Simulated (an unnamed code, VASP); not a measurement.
## VI: VASP beside the unnamed code

File INCAR:

```
SYSTEM = VI
ALGO     = Normal         ! electronic algorithm
EDIFF    = 1E-6           ! SCF threshold, eV
EDIFFG   = -0.04          ! ionic threshold
ENCUT    = 600            ! plane-wave cutoff, eV
GGA      = PE             ! functional
IBRION   = 2              ! ionic algorithm
ISIF     = 3              ! what is computed and relaxed
ISMEAR   = 0              ! smearing method
ISPIN    = 2              ! spin polarisation
LASPH    = .TRUE.         ! aspherical terms in the spheres
LCHARG   = .FALSE.        ! write CHGCAR
LMAXMIX  = 4              ! l up to which the mixer works
LORBIT   = 11             ! projections on sites
LREAL    = .FALSE.        ! projectors in reciprocal space
LWAVE    = .FALSE.        ! write WAVECAR
MAGMOM   = 3.79 0         ! initial moments
NELM     = 150            ! most SCF steps
NSW      = 90             ! ionic steps
PREC     = Accurate       ! precision mode
SIGMA    = 0.1            ! smearing width, eV
```

File KPOINTS:

```
k-points
0
G
  4 4 4
  0 0 0
```

POSCAR

```
VI
1.0
    3.8459713320      0.0000000000      0.0000000000
    0.0000000000      3.8459713320      0.0000000000
    0.0000000000      0.0000000000      3.8459713320
V I
1 1
Direct
    0.0000000000      0.0000000000      0.0000000000
    0.5000000000      0.5000000000      0.5000000000
```

Input for the unnamed code:

```yaml
crystal:
  lattice:
    - [3.845971332, 0.0, 0.0]
    - [0.0, 3.845971332, 0.0]
    - [0.0, 0.0, 3.845971332]
  atoms:
    - { symbol: V, position: [0.0, 0.0, 0.0], spin: 3.79 }
    - { symbol: I, position: [0.5, 0.5, 0.5] }
basis:
  ecutwfc: 420
kpoints:
  mp_grid: { grid: [4, 4, 4] }
hamiltonian:
  xc: pbe
scf:
  occupations: { method: gaussian, width: 0.1 }
  lower_state_search: "off"
output:
  forces: true
  stress: true
  eigenvalues: true
  populations: true
magnetization:
  spin_polarized: true
relax:
  adjacent_minimum: "off"
  f_tol: 0.04
  max_steps: 70
  cell: { stress_tol: 0.4 }
```

Alike in both runs: task relaxation of cell and atoms; functional PBE; k mesh 4 × 4 × 4; occupations gaussian, width 0.1 eV; collinear spin.

|  | VASP | unnamed code |
| --- | --- | --- |
| version | VASP 6.6.1 | unnamed code |
| potentials or method | VASP PAW PBE potentials, release 64 (V_sv, I) | scalar-relativistic, plane waves, PAW |
| plane-wave cutoff (eV) | 600 | 420 |
| valence electrons in the cell | 20 | 30 |

VASP gave:

- gap on the k mesh at the Fermi level, each at its own relaxed structure (eV): none
- net moment per atom (μB): 1.84
- size of the moment on the site where the two differ most (μB): 3.01
- relaxed volume (Å³/atom): 24.17
- relaxed length of the cell vector where the two differ most in proportion (Å): 3.643

Which values does the unnamed code return?

gap on the k mesh at the Fermi level, each at its own relaxed structure (eV): none; net moment per atom (μB): 1.84; size of the moment on the site where the two differ most (μB): 3.21; relaxed volume (Å³/atom): 24.19; relaxed length of the cell vector where the two differ most in proportion (Å): 3.644.

Site moments also hang on the region over which each program counts them. A gap of «none» marks a metal or a gap that the smearing closes. VASP's potentials hold 20 valence electrons a cell and the unnamed code's 30, so a difference there can come from the potentials and not from the codes.

The k mesh is coarse, so the values compare programs but aren't converged. Spin-orbit coupling is off throughout. Noted on VASP's run: the volume moved by over 15 %.

How long it took:

- unnamed code: 18 s of wall time on 1 thread of an Arm Neoverse N1, started by `dft run input.yaml --threads 1 --pin off --max-ram 2560MiB --backend cpu --events-out ev --progress --plain --runs-dir out`.

Each time is that of a single run on a host shared with other jobs, which can slow it. The unnamed code's time covers its whole relaxation, of 4 steps. The unnamed code was a development build.
